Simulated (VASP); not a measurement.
Write the native input for VASP 6.6.1 that does the following.

```yaml
Task: relaxation of cell and atoms
Functional: PBE
Potentials_or_basis: VASP PAW PBE potentials, release 64 (Si, O)
Cutoff: 600 eV
k_mesh: 6 × 6 × 10
Occupations: fermi-dirac, width 0.02 eV
Spin: no spin polarisation
Dipole_correction: no
Further_INCAR_settings: ALGO = Normal; EDIFF = 1e-06; IBRION = 2; EDIFFG = -0.01; NSW = 80; ISIF = 3
```

The structure of SiO2 lies in POSCAR:

```
SiO2
1.0
    4.1773000000      0.0000000000      0.0000000000
    0.0000000000      4.1773000000      0.0000000000
    0.0000000000      0.0000000000      2.6652000000
Si O
2 4
Direct
    0.0000000000      0.0000000000      0.0000000000
    0.5000000000      0.5000000000      0.5000000000
    0.3059000000      0.3059000000      0.0000000000
    0.1941000000      0.8059000000      0.5000000000
    0.6941000000      0.6941000000      0.0000000000
    0.8059000000      0.1941000000      0.5000000000
```

The input as run:

INCAR

```
SYSTEM = SiO2
  ALGO = Normal
  EDIFF = 1E-6
  EDIFFG = -0.01
  ENCUT = 600
  GGA = PE
  IBRION = 2
  ISIF = 3
  ISMEAR = -1
  LASPH = .TRUE.
  LCHARG = .FALSE.
  LREAL = .FALSE.
  LWAVE = .FALSE.
  NELM = 80
  NSW = 80
  PREC = Accurate
  SIGMA = 0.02
```

KPOINTS

```
k-points
0
G
  6 6 10
  0 0 0
```

Potentials or basis: VASP PAW PBE potentials, release 64 (Si, O).

Run with:

```sh
$ cat potpaw_PBE.64/Si/POTCAR potpaw_PBE.64/O/POTCAR > POTCAR
$ mpirun -np 1 vasp_std > vasp.out
```

It gave:

The relaxed volume is 8.04 Å³/atom. The relaxed cell is a = 4.231 Å, b = 4.231 Å, c = 2.693 Å, α = 90.00°, β = 90.00°, γ = 90.00°, the space group after relaxing (to 0.1 Å) is P4_2/mnm (No. 136) and the energy gained by relaxing is 9.2 meV/atom. The ionic steps are 7. The pressure after relaxing is -0.1 GPa. The largest force after relaxing is 0.003 eV/Å and the band gap on the k mesh is 5.03 eV.

Wall time 83 s on 1 thread of Intel(R) Xeon(R) 6975P-C (Granite Rapids) (shared host), peak memory 0.2 GiB.
